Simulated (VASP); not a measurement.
Write the native input for VASP 6.6.1 that does the following.

| Item | Value |
| --- | --- |
| Task | relaxation of the atoms |
| Functional | PBE |
| Potentials or basis | VASP PAW PBE potentials, release 64 (Ga_d, As) |
| Cutoff | 520 eV |
| k mesh | 8 × 8 × 8 |
| Occupations | gaussian, width 0.01 eV |
| Spin | no spin polarisation |
| Dipole correction | no |
| Further INCAR settings | ALGO = Normal; EDIFF = 1e-06; IBRION = 2; EDIFFG = -0.001; NSW = 80 |

The structure of GaAs lies in POSCAR:

```
GaAs
1.0
    0.0125622221      2.8516244445      2.8516244445
    2.8516244445      0.0125622221      2.8516244445
    2.8516244445      2.8516244445      0.0125622221
Ga As
1 1
Direct
    0.0000000000      0.0000000000      0.0000000000
    0.2500000000      0.2500000000      0.2500000000
```

These files were run (other wordings do the same):

INCAR

```
  PREC = Accurate
  ENCUT = 520
  EDIFF = 1E-6
  ISMEAR = 0
  SIGMA = 0.01
  LREAL = F
  LASPH = T
  NELM = 80
  ALGO = Normal
  ISIF = 2
  LWAVE = F
  LCHARG = F
  GGA = PE
  IBRION = 2
  NSW = 80
  EDIFFG = -0.001
```

KPOINTS

```
Automatic mesh
0
Gamma
  8 8 8
```

Potentials or basis: VASP PAW PBE potentials, release 64 (Ga_d, As).

Run with:

```console
$ cat potpaw_PBE.64/Ga_d/POTCAR potpaw_PBE.64/As/POTCAR > POTCAR
$ mpirun -np 1 vasp_std > vasp.out
```

It gave:

The energy gained by relaxing is 0.1 meV/atom and the ionic steps are 3. The pressure after relaxing is 2.0 GPa and the band gap on the k mesh is 0.36 eV, direct.

Run time: 49 s on 1 thread of Intel(R) Xeon(R) Platinum 8259CL CPU @ 2.50GHz (Skylake/Cascade Lake) (shared host), peak memory 0.19 GiB.
